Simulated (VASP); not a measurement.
Sb: single point with PBEsol

The system is Sb.

```
Sb
1.0
     0.00000    2.35110    2.30500
     2.35110    0.00000    2.30500
     2.35110    2.35110    0.00000
Sb
1
Direct
  0.00000 0.00000 0.00000
```

This cell differs from its parent crystal: equal xx and yy strain of +2 %.

* Program: VASP 6.6.1
* Task: single point
* Functional: PBEsol
* Potentials or basis: VASP PAW PBE potentials, release 64 (Sb)
* Cutoff: 500 eV
* k mesh: 14 × 14 × 14
* Occupations: fermi-dirac, width 0.03 eV
* Spin: no spin polarisation
* Dipole correction: no
* Further INCAR settings: ALGO = Normal; EDIFF = 1e-06; NBANDS = 8

```json
{
  "Pressure": "1.9 GPa",
  "Band gap on the k mesh": "zero (an odd number of electrons rules out a gap without spin polarisation)"
}
```

Stress tensor (GPa, compression positive):
```
2.48 0.00 0.00
0.00 2.48 0.00
0.00 0.00 0.66
```

Levels at points of the mesh, in eV from the Fermi level:
| k point | band 1 | band 2 | band 3 | band 4 | band 5 |
| --- | --- | --- | --- | --- | --- |
| (0.00, 0.00, 0.00) | -13.42 | 5.67 | 5.69 | 5.69 | 10.10 |
| (0.50, 0.00, 0.00) | -9.35 | -6.23 | 3.69 | 4.02 | 8.45 |
| (0.50, 0.50, 0.00) | -7.38 | -5.16 | 0.17 | 0.17 | 3.96 |
| (0.50, 0.00, 0.50) | -7.66 | -5.33 | 0.36 | 0.51 | 4.24 |

Wall time 16 s on 1 thread of Intel Xeon 8481C, on a shared host, peak memory 0.17 GiB.

Caveat: the cell differs from its parent crystal (equal xx and yy strain of +2 %); the PAW data sets were made with another functional, which shifts forces and pressure a little; spin-orbit coupling is left out, which moves the levels of the heavy elements; an odd number of electrons without spin polarisation forces a metal; a magnetic or distorted state may lie lower.
